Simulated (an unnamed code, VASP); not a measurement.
WS2 in VASP and in the unnamed code

```xyz
3
Lattice="1.5790 0.9116 6.1633 -1.5790 0.9116 6.1633 0.0000 -1.8233 6.1633" Properties=species:S:1:pos:R:3 pbc="T T T"
W     0.0000   -0.3000   -0.1500
S     0.0000    0.0000   13.8730
S     0.0000    0.0000   10.7427
```

Alike in both runs: task single point; functional PBEsol; dispersion D3(BJ); k mesh 12 × 12 × 12; occupations gaussian, width 0.05 eV; no spin polarisation.

```csv
,VASP,unnamed code
version,VASP 6.6.1,unnamed code
potentials or method,"VASP PAW PBE potentials, release 64 (W_sv, S)","scalar-relativistic, plane waves, PAW"
plane-wave cutoff (eV),520,420
valence electrons in the cell,26,26
```

The unnamed code gave:

* gap on the k mesh at the Fermi level (eV): 0.76
* least direct gap on the mesh (eV): 0.80
* pressure (GPa): 5.0
* traceless stress, the component that is largest in VASP (GPa): -10.91
* rms of the force components (eV/Å): 3.614

Problem. What did VASP give for the same quantities?

Solution. gap on the k mesh at the Fermi level (eV): 0.77; least direct gap on the mesh (eV): 0.81; pressure (GPa): 5.1; traceless stress, the component that is largest in VASP (GPa): -10.92; rms of the force components (eV/Å): 3.618.

VASP's potentials were made for PBE, not for PBEsol. Atom by atom the forces differ by 0.009 eV/Å (rms over components).

Neither program's run includes spin-orbit coupling.

Time and hardware:

|  | VASP | unnamed code |
| --- | --- | --- |
| wall time | not given | 28 s |
| run on | 1 core | 1 thread |
| processor | Intel Xeon Platinum 8259CL (Skylake/Cascade Lake) | AMD EPYC 7R43 (Zen 3) |
| launch command | `mpirun -np 1 vasp_std > vasp.out` | `dft run input.yaml --threads 1 --pin off --max-ram 2560MiB --backend cpu --events-out ev --progress --plain --runs-dir out` |

Each time is that of a single run on a shared host, so it is rough. A run may also have computed things that aren't shown. The unnamed code was a development build. These times show the scale of the cost.
